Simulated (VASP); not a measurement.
A run of VASP 6.6.1 is set up as follows.

POSCAR

```
Al2O3
1.0
    2.4039417608      1.3879164236      4.3742070950
   -2.4039417606      1.3879164244      4.3742070946
    0.0000000008     -2.7758328448      4.3742070954
Al O
4 6
Direct
    0.6479213249      0.6479213249      0.6479213249
    0.8520786751      0.8520786751      0.8520786751
    0.1479213249      0.1479213249      0.1479213249
    0.3520786751      0.3520786751      0.3520786751
    0.4436562505      0.0563437495      0.7500000000
    0.9436562505      0.2500000000      0.5563437495
    0.0563437495      0.7500000000      0.4436562505
    0.7500000000      0.4436562505      0.0563437495
    0.2500000000      0.5563437495      0.9436562505
    0.5563437495      0.9436562505      0.2500000000
```

File INCAR.step1:

```
PREC = Accurate
ENCUT = 660
ISMEAR = -1
SIGMA = 0.01
LREAL = False
LASPH = True
NELM = 120
NBANDS = 35
GGA = PE
ALGO = Normal
EDIFF = 1E-5
LWAVE = True
LCHARG = False
GGA_COMPAT = False
```

Contents of INCAR.step2:

```
PREC = Accurate
ENCUT = 660
EDIFF = 1E-6
ISMEAR = -1
SIGMA = 0.01
LREAL = False
LASPH = True
NELM = 120
ALGO = Normal
ISIF = 2
LWAVE = False
LCHARG = False
METAGGA = R2SCAN
LMIXTAU = True
NBANDS = 35
ISTART = 1
GGA_COMPAT = False
```

The input KPOINTS:

```
Automatic mesh
0
Gamma
  2 2 2
```

Potentials or basis: VASP PAW PBE potentials, release 64 (Al, O).

Launch:

```console
$ cat potpaw_PBE.64/Al/POTCAR potpaw_PBE.64/O/POTCAR > POTCAR
$ cp INCAR.step1 INCAR
$ mpirun -np 1 vasp_std > vasp.out
$ cp INCAR.step2 INCAR
$ mpirun -np 1 vasp_std > vasp.out
```

Problem. Estimate the largest force.

Solution. 0.025 eV/Å.

Problem. Predict the band gap on the k mesh.

Solution. 6.76 eV.

Problem. What does it give for the pressure?

Solution. -8.3 GPa.

Forces in eV/Å, atoms in the order of the input:
```
Al   0.000  0.000  0.025
Al   0.000  0.000 -0.025
Al   0.000  0.000  0.025
Al   0.000  0.000 -0.025
O    0.023  0.000  0.000
O    0.012  0.020  0.000
O   -0.012 -0.020  0.000
O   -0.012  0.020  0.000
O    0.012 -0.020  0.000
O   -0.023  0.000  0.000
```

Caveat: the k points lie up to 0.79 Å⁻¹ apart; the PAW data sets were made with another functional, which shifts forces and pressure a little.

The r2SCAN single point behind this (10 atoms in its input) needed 3.2 min of wall time on one MPI rank of Intel Xeon 8259CL. The host was shared, so the time is rough.
